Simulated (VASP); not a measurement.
**AlGa3As4: relaxation of cell and atoms with PBE**

Crystal: AlGa3As4.

```
CELL_PARAMETERS angstrom
5.74041 0.00000 0.00000
0.00000 5.74041 0.00000
0.00000 0.00000 5.74041
ATOMIC_POSITIONS crystal
Al 0.50000 0.50000 0.50000
Ga 0.50000 0.00000 0.00000
Ga 0.00000 0.00000 0.50000
Ga 0.00000 0.50000 0.00000
As 0.74932 0.25068 0.74932
As 0.74932 0.74932 0.25068
As 0.25068 0.25068 0.25068
As 0.25068 0.74932 0.74932
```

* Program: VASP 6.6.1
* Task: relaxation of cell and atoms
* Functional: PBE
* Potentials or basis: VASP PAW PBE potentials, release 64 (Al, Ga_d, As)
* Cutoff: 600 eV
* k mesh: 6 × 6 × 6
* Occupations: gaussian, width 0.02 eV
* Spin: no spin polarisation
* Dipole correction: no
* Further INCAR settings: ALGO = Normal; EDIFF = 1e-06; IBRION = 2; EDIFFG = -0.01; NSW = 100; ISIF = 3

```yaml
Relaxed_volume: 23.74 Å³/atom
Relaxed_cell: a = 5.748 Å, b = 5.748 Å, c = 5.748 Å, α = 90.00°, β = 90.00°, γ = 90.00°
Space_group_after_relaxing_to_0.1_Å: P-43m (No. 215)
Energy_gained_by_relaxing: 0.0 meV/atom
Ionic_steps: 2
Pressure_after_relaxing: -0.1 GPa
Band_gap_on_the_k_mesh: 0.52 eV
```

Forces in eV/Å, atoms in the order of the input:
```
Al   0.000  0.000  0.000
Ga   0.000  0.000  0.000
Ga   0.000  0.000  0.000
Ga   0.000  0.000  0.000
As  -0.001  0.001 -0.001
As  -0.001 -0.001  0.001
As   0.001  0.001  0.001
As   0.001 -0.001 -0.001
```

The path:
| step | energy change (eV) | largest force (eV/Å) | pressure (GPa) | volume (Å³) |
| --- | --- | --- | --- | --- |
| 1 | 0.0000 | 0.0026 | 0.18 | 189.16 |
| 2 | -0.0003 | 0.0022 | -0.06 | 189.90 |

Final structure:
```yaml
crystal:
  lattice:
    - [5.74792, 0.00000, 0.00000]
    - [0.00000, 5.74792, 0.00000]
    - [0.00000, 0.00000, 5.74792]
  atoms:
    - { symbol: Al, position: [0.50000, 0.50000, 0.50000] }
    - { symbol: Ga, position: [0.50000, 0.00000, 0.00000] }
    - { symbol: Ga, position: [0.00000, 0.00000, 0.50000] }
    - { symbol: Ga, position: [0.00000, 0.50000, 0.00000] }
    - { symbol: As, position: [0.74930, 0.25070, 0.74930] }
    - { symbol: As, position: [0.74930, 0.74930, 0.25070] }
    - { symbol: As, position: [0.25070, 0.25070, 0.25070] }
    - { symbol: As, position: [0.25070, 0.74930, 0.74930] }
```

Levels at points of the mesh, in eV from the valence-band top:
```
           k point  band 29  band 30  band 31  band 32  band 33  band 34
(0.00, 0.00, 0.00)     0.00     0.00     0.00     0.52     1.57     1.57
(0.50, 0.00, 0.00)    -1.53    -1.44    -1.44     2.03     2.23     3.20
(0.50, 0.50, 0.00)    -1.08    -1.08    -0.99     2.58     2.73     2.73
(0.50, 0.50, 0.50)    -0.94    -0.94    -0.94     0.93     0.93     0.93
```

Run time: 8 min on 1 thread of Intel Xeon 8259CL, on a shared host, peak memory 0.44 GiB.

Caveat: semilocal functionals underestimate gaps, and a narrow one can read as zero. A k mesh can miss the band edges.
